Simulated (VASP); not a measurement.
Here is a VASP 6.6.1 calculation.

Contents of INCAR:

```
PREC = Accurate ; ENCUT = 520
EDIFF = 1E-6 ; ISMEAR = 0
SIGMA = 0.15 ; LREAL = F
LASPH = T ; NELM = 60
ALGO = Fast ; ISIF = 2
LWAVE = F ; LCHARG = F
GGA = PS ; NBANDS = 28
```

KPOINTS

```
Automatic mesh
0
Gamma
  15 15 5
```

POSCAR

```
AlNi
1.0
    0.0000000000     -2.8618233747      0.0000000000
    0.0000000000      0.0000000000     -2.8618233747
    9.7854701242     -0.4769705624     -0.4769705624
Al Ni
3 3
Direct
    0.9878143166     -0.0121856834      0.0731141003
    0.9390715831     -0.0609284169      0.3655705013
    0.8903288496     -0.1096711504      0.6580269023
    0.3659574829      0.3659574829      0.8042551028
    0.4634429499      0.4634429499      0.2193423008
    0.4147002164      0.4147002164      0.5117987018
```

Potentials or basis: VASP PAW PBE potentials, release 64 (Al, Ni).

Launch:

```bash
$ cat potpaw_PBE.64/Al/POTCAR potpaw_PBE.64/Ni/POTCAR > POTCAR
$ mpirun -np 1 vasp_std > vasp.out
```

Task: Predict the pressure.

Result: -6.7 GPa.

Task: What does it give for the band gap on the k mesh?

Result: Zero (an odd number of electrons rules out a gap without spin polarisation).

Task: Predict the largest force.

Result: 1.123 eV/Å.

Forces in eV/Å, atoms in the order of the input:
```
Al  -1.123 -0.009 -0.009
Al   0.081  0.007  0.007
Al   0.792 -0.034 -0.034
Ni   0.533  0.052  0.052
Ni  -0.145 -0.009 -0.009
Ni  -0.138 -0.008 -0.008
```

Caveat: the cell differs from its parent crystal (the part above a cut slid along it); the cell stands under tension; the PAW data sets were made with another functional, which shifts forces and pressure a little. Spin polarisation is off, so any magnetic state and its effect on volume and gap are missing.

The PBEsol single point behind this (6 atoms in its input) took 7 min of wall time on one MPI rank of Intel Xeon 6975P-C (Granite Rapids). The host was shared with other jobs, which can slow a run.
